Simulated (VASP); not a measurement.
# Mo (I4/mmm) in VASP: single point with r2SCAN

Aim: the single point of Mo with r2SCAN.

Everything below comes from runs of VASP 6.6.1. Logs are shortened: lines on timing, memory, paths and dates and some standing lists are left out, and cuts for length are marked.

### Step 1. The cell of the first run

It takes space group I4/mmm (No. 139, tetragonal). The conventional cell has a = 3.182 Å, b = 3.182 Å, c = 3.024 Å, α = 90.00°, β = 90.00°, γ = 90.00°. Within 3.6 Å of Mo (site symmetry 4/mmm) lie 14 Mo at 2.71 to 3.18 Å.

### Step 2. Single point, r2SCAN (uniaxial strain along c: -4.0 %)

File POSCAR:

```
Mo
1.0
    3.1819345951      0.0000000000      0.0000000000
    0.0000000000      3.1819345951      0.0000000000
    0.0000000000      0.0000000000      3.0244130805
Mo
2
Direct
    0.0000000000      0.0000000000      0.0000000000
    0.5000000000      0.5000000000      0.5000000000
```

File INCAR.step1:

```
PREC     = Accurate       # precision mode
ENCUT    = 520            # plane-wave cutoff, eV
ISMEAR   = 0              # smearing method
SIGMA    = 0.1            # smearing width, eV
LREAL    = F              # projectors in reciprocal space
LASPH    = T              # aspherical terms in the spheres
NELM     = 60             # most SCF steps
NBANDS   = 21             # bands
GGA      = PE             # functional
ALGO     = Normal         # electronic algorithm
EDIFF    = 1E-4           # SCF threshold, eV
LWAVE    = T              # write WAVECAR
LCHARG   = F              # write CHGCAR
```

File INCAR.step2:

```
PREC     = Accurate       # precision mode
ENCUT    = 520            # plane-wave cutoff, eV
EDIFF    = 1E-6           # SCF threshold, eV
ISMEAR   = 0              # smearing method
SIGMA    = 0.1            # smearing width, eV
LREAL    = F              # projectors in reciprocal space
LASPH    = T              # aspherical terms in the spheres
NELM     = 60             # most SCF steps
ALGO     = Normal         # electronic algorithm
ISIF     = 2              # what is computed and relaxed
LWAVE    = F              # write WAVECAR
LCHARG   = T              # write CHGCAR
METAGGA  = R2SCAN         # meta-GGA
LMIXTAU  = T            
LELF     = T              # ELF
LVHAR    = T            
NBANDS   = 21             # bands
ISTART   = 1
```

File KPOINTS:

```
regular mesh
0
Gamma
  16 16 16
```

Potentials or basis: VASP PAW PBE potentials, release 64 (Mo_sv).

Run with:

```
$ cat potpaw_PBE.64/Mo_sv/POTCAR > POTCAR
$ cp INCAR.step1 INCAR
$ mpirun -np 1 vasp_std > vasp.out
$ cp INCAR.step2 INCAR
$ mpirun -np 1 vasp_std > vasp.out
```

OUTCAR:

```text
PREC = Accurate
   ENCUT = 520
   EDIFF = 1E-6
   ISMEAR = 0
   LREAL = F
   LASPH = T
   NELM = 60
   ISIF = 2
   METAGGA = R2SCAN
   ISTART = 1

 ion  position               nearest neighbor table
   1  0.000  0.000  0.000-   2 2.71   2 2.71   2 2.71   2 2.71   2 2.71   2 2.71   2 2.71   2 2.71

   2  0.500  0.500  0.500-   1 2.71   1 2.71   1 2.71   1 2.71   1 2.71   1 2.71   1 2.71   1 2.71

  LATTYP: Found a simple tetragonal cell.
 ALAT       =     3.1819345951
 C/A-ratio  =     0.9504950495

  Lattice vectors:

 A1 = (   3.1819345951,   0.0000000000,   0.0000000000)
 A2 = (   0.0000000000,   3.1819345951,   0.0000000000)
 A3 = (   0.0000000000,   0.0000000000,   3.0244130805)

Analysis of symmetry for initial positions (statically):
=====================================================================
 Subroutine PRICEL returns following result:

  LATTYP: Found a body centered tetragonal cell.
 ALAT       =     3.1819345951
 C/A-ratio  =     0.9504950495

  Lattice vectors:

 A1 = (  -1.5909672975,  -1.5909672976,  -1.5122065403)
 A2 = (   1.5909672975,   1.5909672976,  -1.5122065403)
 A3 = (   1.5909672975,  -1.5909672975,   1.5122065403)

   2 primitive cells build up your supercell.

 Routine SETGRP: Setting up the symmetry group for a
 simple tetragonal supercell.

 Subroutine GETGRP returns: Found 16 space group operations
 (whereof 16 operations were pure point group operations)
 out of a pool of 16 trial point group operations.

The static configuration has the point symmetry D_4h.

Analysis of symmetry for dynamics (positions and initial velocities):
=====================================================================
 Subroutine PRICEL returns following result:

  LATTYP: Found a body centered tetragonal cell.
 ALAT       =     3.1819345951
 C/A-ratio  =     0.9504950495

  Lattice vectors:

 A1 = (  -1.5909672975,  -1.5909672976,  -1.5122065403)
 A2 = (   1.5909672975,   1.5909672976,  -1.5122065403)
 A3 = (   1.5909672975,  -1.5909672975,   1.5122065403)

   2 primitive cells build up your supercell.

 Routine SETGRP: Setting up the symmetry group for a
 simple tetragonal supercell.

 Subroutine GETGRP returns: Found 16 space group operations
 (whereof 16 operations were pure point group operations)
 out of a pool of 16 trial point group operations.

The dynamic configuration has the point symmetry D_4h.

 Subroutine INISYM returns: Found 16 space group operations
 (whereof 16 operations are pure point group operations),
 and found     2 'primitive' translations

----------------------------------------------------------------------------------------

                                     Primitive cell

  volume of cell :      15.3106

  direct lattice vectors                    reciprocal lattice vectors
    -1.590967298 -1.590967298 -1.512206540     0.000000000 -0.314274216 -0.330642665
     1.590967298  1.590967298 -1.512206540     0.314274216  0.000000000 -0.330642665
     1.590967298 -1.590967298  1.512206540     0.314274216 -0.314274216  0.000000000

  length of vectors
     2.710926503  2.710926503  2.710926503     0.456171957  0.456171957  0.444450858

  position of ions in fractional coordinates (direct lattice)
     0.000000000  0.000000000  0.000000000

  ion indices of the primitive-cell ions
   primitive index   ion index
                 1           1

----------------------------------------------------------------------------------------

 KPOINTS: regular mesh

Automatic generation of k-mesh.
 Grid dimensions read from file:
 generate k-points for:   16   16   16

 Generating k-lattice:

  Cartesian coordinates                     Fractional coordinates (reciprocal lattice)
     0.019642138  0.000000000  0.000000000     0.062500000  0.000000000  0.000000000
     0.000000000  0.019642138  0.000000000     0.000000000  0.062500000  0.000000000
     0.000000000  0.000000000  0.020665167     0.000000000  0.000000000  0.062500000

  Length of vectors
     0.019642138  0.019642138  0.020665167

  Shift w.r.t. Gamma in fractional coordinates (k-lattice)
     0.000000000  0.000000000  0.000000000

 Subroutine IBZKPT returns following result:
 ===========================================

 Found    405 irreducible k-points:

 Following reciprocal coordinates:
            Coordinates               Weight
  0.000000  0.000000  0.000000      1.000000
  0.062500  0.000000  0.000000      4.000000
  0.125000  0.000000  0.000000      4.000000
  0.187500  0.000000  0.000000      4.000000
  0.250000  0.000000  0.000000      4.000000
  0.312500  0.000000  0.000000      4.000000
[... 16 lines left out ...]
  0.437500  0.125000  0.000000      8.000000
  0.500000  0.125000  0.000000      4.000000
 [... further k-points ...]
   k-points           NKPTS =    405   k-points in BZ     NKDIM =    405   number of bands    NBANDS=     21
   number of dos      NEDOS =    301   number of ions     NIONS =      2
   total plane-waves  NPLWV =  13824
   dimension x,y,z NGX =    24 NGY =   24 NGZ =   24
   dimension x,y,z NGXF=    48 NGYF=   48 NGZF=   48
   ions per type =               2
   NGX,Y,Z   is equivalent  to a cutoff of  12.54, 12.54, 13.19 a.u.
   NGXF,Y,Z  is equivalent  to a cutoff of  25.08, 25.08, 26.38 a.u.
 SYSTEM =  unknown system
   PREC   = accura    normal or accurate (medium, high low for compatibility)
   ISTART =      1    job   : 0-new  1-cont  2-samecut
   ICHARG =      0    charge: 1-file 2-atom 10-const
   ISPIN  =      1    spin polarized calculation?
   LNONCOLLINEAR =      F non collinear calculations
   LSORBIT =      F    spin-orbit coupling
   LASPH  =      T    aspherical Exc in radial PAW
   ENCUT  =  520.0 eV  38.22 Ry    6.18 a.u.   5.92  5.92  5.62*2*pi/ulx,y,z
   NELM   =     60;   NELMIN=  2; NELMDL=  0     # of ELM steps
   EDIFF  = 0.1E-05   stopping-criterion for ELM
   LREAL  =      F    real-space projection
   EDIFFG = 0.1E-04   stopping-criterion for IOM
   NSW    =      0    number of steps for IOM
   IBRION =     -1    ionic relax: 0-MD 1-quasi-New 2-CG
   NFREE  =      0    steps in history (QN), initial steepest desc. (CG)
   ISIF   =      2    stress and relaxation
   ISYM   =      2    0-nonsym 1-usesym 2-fastsym
   POTIM  = 0.5000    time-step for ionic-motion
   TEBEG  =    0.0;   TEEND  =   0.0 temperature during run
   PSTRESS=    0.0 pullay stress
   NELECT =      28.0000    total number of electrons
   NUPDOWN=      -1.0000    fix difference up-down
   EMIN   =  10.00;   EMAX   =-10.00  energy-range for DOS
   EFERMI =   0.00;   METHOD = LEGACY
   ISMEAR =     0;   SIGMA  =   0.10  broadening in eV -4-tet -1-fermi 0-gaus
   EFERMI_NEDOS =   21; number of points for ismear=-14 and -15
   IALGO  =     38    algorithm
   IMIX   =      4    mixing-type and parameters
     AMIX     =   0.40;   BMIX     =  1.00
     AMIX_MAG =   1.60;   BMIX_MAG =  1.00
  volume/ion in A,a.u.               =      15.31       103.32
  Fermi-wavevector in a.u.,A,eV,Ry     =   1.588984  3.002745 34.352962  2.524871
  Thomas-Fermi vector in A             =   2.687904
   LORBIT       =      0    0 simple, 1 ext, 2 COOP (PROOUT), +10 PAW based schemes
   METAGGA = R2SCAN    functional components
   LHFCALC =     F    Hartree Fock is set to
   AEXX    =    0.0000 exact exchange contribution
   IVDW    =     0    specifies the selected vdW correction
   LEPSILON=     F    determine dielectric tensor
   LRPA    =     F    only Hartree local field effects (RPA)
 non-spin polarized calculation
 Gauss-broadening in eV      SIGMA  =   0.10
  energy-cutoff  :      520.00
  volume of cell :       30.62
 maximum number of plane-waves:       856
 NGX is ok and might be reduce to    24

 number of electron      28.0000004 magnetization

 Free energy of the ion-electron system (eV)
  ---------------------------------------------------
  ext. energy  EPLUGINS =         0.00000000
  ---------------------------------------------------
  free energy    TOTEN  =       -52.08374821 eV

  energy without entropy =      -52.07817991  energy(sigma->0) =      -52.08096406

 E-fermi :  12.9201     XC(G=0): -14.7684

 val. band max:       12.9123493727   @ k =   0.0625   0.0000   0.3750
 cond. band min:      12.9211617446   @ k =   0.1250   0.1250   0.4375
 fundamental gap:      0.0088123719
 Fermi energy:        12.9201493454

 k-point     1 :       0.0000    0.0000    0.0000
  band No.  band energies     occupation
      1     -50.3395      2.00000
      2     -49.8033      2.00000
      3     -23.9115      2.00000
      4     -23.9115      2.00000
      5     -23.7347      2.00000
      6     -22.7655      2.00000
[... 13 lines left out ...]
     20      22.0718      0.00000
     21      22.0718      0.00000

 k-point     2 :       0.0625    0.0000    0.0000
  band No.  band energies     occupation
      1     -50.3337      2.00000
      2     -49.8078      2.00000
      3     -23.9105      2.00000
      4     -23.9004      2.00000
      5     -23.7250      2.00000
      6     -22.7875      2.00000
[... 13 lines left out ...]
     20      21.8298      0.00000
     21      22.4697      0.00000

 k-point     3 :       0.1250    0.0000    0.0000
  band No.  band energies     occupation
      1     -50.3168      2.00000
      2     -49.8212      2.00000
      3     -23.9066      2.00000
      4     -23.8676      2.00000
      5     -23.6961      2.00000
      6     -22.8511      2.00000
[... 13 lines left out ...]
     20      21.1795      0.00000
     21      23.4574      0.00000

 k-point     4 :       0.1875    0.0000    0.0000
  band No.  band energies     occupation
      1     -50.2895      2.00000
      2     -49.8432      2.00000
      3     -23.8967      2.00000
      4     -23.8142      2.00000
      5     -23.6493      2.00000
      6     -22.9499      2.00000
[... 13 lines left out ...]
     20      20.2807      0.00000
     21      24.7556      0.00000

 k-point     5 :       0.2500    0.0000    0.0000
  band No.  band energies     occupation
      1     -50.2531      2.00000
      2     -49.8733      2.00000
      3     -23.8763      2.00000
      4     -23.7425      2.00000
      5     -23.5864      2.00000
      6     -23.0742      2.00000
[... 13 lines left out ...]
     20      19.2855      0.00000
     21      26.2181      0.00000
[... 382 lines left out ...]
     20      18.9755      0.00000
     21      26.3439      0.00000

 k-point    22 :       0.3750    0.1250    0.0000
  band No.  band energies     occupation
      1     -50.1493      2.00000
      2     -49.9591      2.00000
      3     -23.9702      2.00000
      4     -23.5791      2.00000
      5     -23.4052      2.00000
      6     -23.3657      2.00000
[... 13 lines left out ...]
     20      17.9547      0.00000
     21      27.3297      0.00000

 k-point    23 :       0.4375    0.1250    0.0000
  band No.  band energies     occupation
      1     -50.1009      2.00000
      2     -50.0039      2.00000
      3     -23.9089      2.00000
      4     -23.7100      2.00000
      5     -23.3181      2.00000
      6     -23.2568      2.00000
[... 13 lines left out ...]
     20      17.0970      0.00000
     21      27.8480      0.00000

 k-point    24 :       0.5000    0.1250    0.0000
  band No.  band energies     occupation
      1     -50.0517      2.00000
      2     -50.0517      2.00000
      3     -23.8214      2.00000
      4     -23.8214      2.00000
      5     -23.2281      2.00000
      6     -23.2281      2.00000
[... 13 lines left out ...]
     20      16.4661      0.00000
     21      28.0814      0.00000

 [... further k-points ...]

------------------------ aborting loop because EDIFF is reached ----------------------------------------

  FORCE on cell =-STRESS in cart. coord.  units (eV):
  Direction    XX          YY          ZZ          XY          YZ          ZX
  --------------------------------------------------------------------------------------
  -------------------------------------------------------------------------------------
  Total        0.3586092      0.3586092      3.7054161      0.0000000      0.0000000     -0.0000000
  in kB       18.7632651     18.7632651    193.8759623      0.0000000      0.0000000     -0.0000000
  external PRESSURE =      77.1341642 kB  Pullay stress =       0.0000000 kB

 VOLUME and BASIS-vectors are now :
 -----------------------------------------------------------------------------
  energy-cutoff  :      520.00
  volume of cell :       30.62
      direct lattice vectors                 reciprocal lattice vectors
     3.181934595  0.000000000  0.000000000     0.314274216  0.000000000  0.000000000
     0.000000000  3.181934595  0.000000000     0.000000000  0.314274216  0.000000000
     0.000000000  0.000000000  3.024413081     0.000000000  0.000000000  0.330642665

 POSITION                                       TOTAL-FORCE (eV/Angst)
 -----------------------------------------------------------------------------------
      0.00000      0.00000      0.00000         0.000000      0.000000     -0.000000
      1.59097      1.59097      1.51221         0.000000     -0.000000      0.000000
 -----------------------------------------------------------------------------------
    total drift:                                0.000000      0.000000     -0.000000

  FREE ENERGIE OF THE ION-ELECTRON SYSTEM (eV)
  ---------------------------------------------------
  free  energy   TOTEN  =       -52.0837482095 eV

  energy  without entropy=      -52.0781799083  energy(sigma->0) =      -52.08096406
```

It took 5.7 min on 1 thread of AMD EPYC 9R45 (Zen 5), shared host; peak memory 0.28 GiB.

Results:

```
Free energy            : -52.0837 eV
Pressure               : 7.7 GPa
Band gap on the k mesh : zero (bands 14 and 15 overlap by 2.78 eV)
```

Stress tensor (GPa, compression positive):
```
 1.88  0.00  0.00
 0.00  1.88  0.00
 0.00  0.00 19.39
```

Levels at points of the mesh, in eV from the Fermi level:
```csv
k point,band 11,band 12,band 13,band 14,band 15,band 16,band 17,band 18
"(0.00, 0.00, 0.00)",-5.79,-1.91,-1.25,-1.25,1.46,2.31,4.18,4.18
"(0.50, 0.00, 0.00)",-2.93,-2.93,-0.83,-0.83,-0.35,-0.35,1.03,1.03
"(0.50, 0.50, 0.00)",-3.24,-3.24,1.34,1.34,1.35,1.35,2.38,2.38
"(0.00, 0.00, 0.50)",-2.70,-2.70,-0.98,-0.98,-0.98,-0.98,0.70,0.70
"(0.50, 0.00, 0.50)",-3.93,-3.93,1.80,1.80,1.97,1.97,2.96,2.96
"(0.50, 0.50, 0.50)",-3.00,-3.00,-2.66,-2.66,2.57,2.57,2.94,2.94
```

Caveat: the cell differs from its parent crystal (uniaxial strain along c: -4.0 %); the stress differs along the axes, from 2 to 19 GPa; the PAW data sets were made with another functional, which shifts forces and pressure a little.
